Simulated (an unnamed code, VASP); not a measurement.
## HfBi3O in VASP and in the unnamed code

File INCAR:

```
PREC = Accurate
ENCUT = 600
EDIFF = 1E-6
ISMEAR = 0
SIGMA = 0.1
LREAL = F
LASPH = T
NELM = 60
ALGO = Normal
ISIF = 3
LWAVE = F
LCHARG = F
GGA = PE
IBRION = 2
NSW = 90
EDIFFG = -0.04
```

File KPOINTS:

```
regular mesh
0
Gamma
  4 4 4
```

File POSCAR:

```
HfBi3O
1.0
    4.6314580800      0.0000000000      0.0000000000
    0.0000000000      4.6314580800      0.0000000000
    0.0000000000      0.0000000000      4.6525324500
Hf Bi O
1 3 1
Direct
    0.5000000000      0.5000000000      0.4900000100
    0.5000000000      0.5000000000      0.0190000000
    0.5000000000      0.0000000000      0.5170000200
    0.0000000000      0.5000000000      0.5170000200
    0.0000000000      0.0000000000      0.0000000000
```

Input for the unnamed code:

```yaml
crystal:
  lattice:
    - [4.63145808, 0.0, 0.0]
    - [0.0, 4.63145808, 0.0]
    - [0.0, 0.0, 4.65253245]
  atoms:
    - { symbol: Hf, position: [0.5, 0.5, 0.49000001] }
    - { symbol: Bi, position: [0.5, 0.5, 0.019] }
    - { symbol: Bi, position: [0.5, 0.0, 0.51700002] }
    - { symbol: Bi, position: [0.0, 0.5, 0.51700002] }
    - { symbol: O, position: [0.0, 0.0, 0.0] }
basis:
  ecutwfc: 420
kpoints:
  mp_grid: { grid: [4, 4, 4] }
hamiltonian:
  xc: pbe
scf:
  occupations: { method: gaussian, width: 0.1 }
  lower_state_search: "off"
output:
  forces: true
  stress: true
  eigenvalues: true
relax:
  adjacent_minimum: "off"
  f_tol: 0.04
  max_steps: 70
  cell: { stress_tol: 0.4 }
```

Change from the starting cell: species swapped into the BaTiO3 type (P4mm, No. 99).

Alike in both runs: task relaxation of cell and atoms; functional PBE; k mesh 4 × 4 × 4; occupations gaussian, width 0.1 eV; no spin polarisation.

|  | VASP | unnamed code |
| --- | --- | --- |
| version | VASP 6.6.1 | unnamed code |
| potentials or method | VASP PAW PBE potentials, release 64 (Hf_pv, Bi_d, O), cutoff 600 eV | scalar-relativistic, plane waves, PAW |
| valence electrons in the cell | 61 | 77 |

|  | VASP | unnamed code | unnamed code less VASP |
| --- | --- | --- | --- |
| gap on the k mesh at the Fermi level, each at its own relaxed structure (eV) | none | none | - |
| relaxed volume (Å³/atom) | 33.78 | 35.03 | +1.251 |
| relaxed cell length with the largest relative difference (Å) | 5.389 | 5.568 | +0.1789 |

A gap of «none» marks a metal or a gap that the smearing closes. VASP's potentials hold 61 valence electrons a cell and the unnamed code's 77, so a difference there can come from the potentials and not from the codes.

Spin-orbit coupling is off throughout. Noted on VASP's run: the volume moved by over 15 %.

Time and hardware:

- unnamed code: 218 s of wall time on 1 thread of an Arm Neoverse V2, started by `dft run input.yaml --threads 1 --pin off --max-ram 2560MiB --backend cpu --events-out ev --progress --plain --runs-dir out`.

Each run was timed once on a shared host, so it is rough. The unnamed code's time covers its whole relaxation, of 18 steps. The unnamed code was a development build. These times show the scale of the cost.
